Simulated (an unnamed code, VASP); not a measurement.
# Two plane-wave programs on CoO

```
Co O
1.0
    -1.50800    1.50800    2.10725
     1.50800   -1.50800    2.10725
     1.50800    1.50800   -2.10725
Co O
1 1
Cartesian
  0.0000 0.0000 0.0000
  0.0000 0.0000 2.1072
```

Alike in both runs: task single point; functional PBEsol; k mesh 10 × 10 × 10; occupations fermi-dirac, width 0.05 eV; collinear spin; fixed moment 1.5 μB.

|  | VASP | unnamed code |
| --- | --- | --- |
| version | VASP 6.6.1 | unnamed code |
| potentials or method | VASP PAW PBE potentials, release 64 (Co_sv, O) | unnamed-code PAW |
| plane-wave cutoff (eV) | 700 | 420 |
| valence electrons in the cell | 23 | 23 |

```csv
,VASP,unnamed code,unnamed code less VASP
pressure (GPa),-22.0,-21.2,+0.80
"traceless stress, the component that is largest in VASP (GPa)",0.29,0.25,-0.033
net moment per atom (μB),0.75,0.75,0.000
size of the moment on the site where the two differ most (μB),1.41,1.38,-0.028
```

VASP's potentials were made for PBE, not for PBEsol. Site moments also hang on the region over which each program counts them. With one functional, cell and mesh, what is left measures potentials, basis and numerics.

How long it took:

- unnamed code: 8 s of wall time on 2 threads of an AMD EPYC 7571, started by `dft run input.yaml --threads 2 --pin off --max-ram 5632MiB --backend cpu --events-out ev --progress --plain --runs-dir out`.

Each time is that of a single run on a host shared with other jobs, which can slow it. A time includes anything else that the run computed. The unnamed code was a development build. These times show the scale of the cost.
